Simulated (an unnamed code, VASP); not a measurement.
One calculation of N, two programs

POSCAR

```
N
1.0
    3.6290016496      0.0000000000      0.0000000000
   -1.8145008248      3.1428076190      0.0000000000
    0.0000000000      0.0000000000      5.8900000000
N
2
Direct
    0.3015146501      0.6030293003      0.2160441426
    0.6666666667      0.3333333333      0.7500000000
```

Contents of INCAR.step1:

```
ALGO = Normal ; EDIFF = 1E-4
ENCUT = 520 ; GGA = PE
ISMEAR = 0 ; ISPIN = 2
LASPH = T ; LCHARG = F
LREAL = F ; LWAVE = T
MAGMOM = 3.2 3.2 ; NBANDS = 16
NELM = 150 ; PREC = Accurate
SIGMA = 0.05
```

The input INCAR.step2:

```
ALGO = Normal ; EDIFF = 1E-6
ENCUT = 520 ; ISIF = 2
ISMEAR = 0 ; ISPIN = 2
ISTART = 1 ; LASPH = T
LCHARG = F ; LMIXTAU = T
LORBIT = 11 ; LREAL = F
LWAVE = F ; MAGMOM = 3.2 3.2
METAGGA = R2SCAN ; NBANDS = 16
NELM = 150 ; PREC = Accurate
SIGMA = 0.05
```

Contents of KPOINTS:

```
k-points
0
Gamma
  6 6 4
```

Input for the unnamed code:

```yaml
crystal:
  lattice:
    - [3.6290016496, 0.0, 0.0]
    - [-1.8145008248, 3.142807619, 0.0]
    - [0.0, 0.0, 5.89]
  atoms:
    - { symbol: "N", position: [0.3015146501, 0.6030293003, 0.2160441426], spin: 3.2 }
    - { symbol: "N", position: [0.6666666667, 0.3333333333, 0.75], spin: 3.2 }
basis:
  ecutwfc: 500
kpoints:
  mp_grid: { grid: [6, 6, 4] }
hamiltonian:
  xc: r2scan
scf:
  occupations: { method: gaussian, width: 0.05 }
output:
  forces: true
  stress: true
  eigenvalues: true
  populations: true
magnetization:
  spin_polarized: true
```

Alike in both runs: task single point; functional r2SCAN; k mesh 6 × 6 × 4; occupations gaussian, width 0.05 eV; collinear spin.

|  | VASP | unnamed code |
| --- | --- | --- |
| version | VASP 6.6.1 | unnamed code |
| potentials or method | VASP PAW PBE potentials, release 64 (N) | scalar-relativistic, plane waves, PAW |
| plane-wave cutoff (eV) | 520 | 500 |
| valence electrons in the cell | 10 | 10 |

```tsv
	VASP	unnamed code	unnamed code less VASP
gap on the k mesh at the Fermi level (eV)	3.91	3.91	-0.003
least direct gap on the mesh (eV)	3.91	3.91	-0.003
pressure (GPa)	0.2	0.4	+0.15
traceless stress, the component that is largest in VASP (GPa)	-0.07	-0.07	0.000
rms of the force components (eV/Å)	0.029	0.029	-0.0005
net moment per atom (μB)	3.00	3.00	0.000
size of the moment on the site where the two differ most (μB)	1.99	2.87	+0.881
```

VASP's potentials were made for PBE, not for r2SCAN. Site moments also hang on the region over which each program counts them. Atom by atom the forces differ by 0.000 eV/Å (rms over components). The unnamed code's warnings: stability check not made.

Time and hardware:

- unnamed code: 25 s of wall time on 1 thread of an Arm Neoverse V1, started by `dft run input.yaml --threads 1 --pin off --max-ram 2560MiB --backend cpu --events-out ev --progress --plain --runs-dir out`.

Each time is that of a single run on a shared host, so it is rough. A run may also have computed things that aren't shown. The unnamed code was a development build. These times show the scale of the cost.
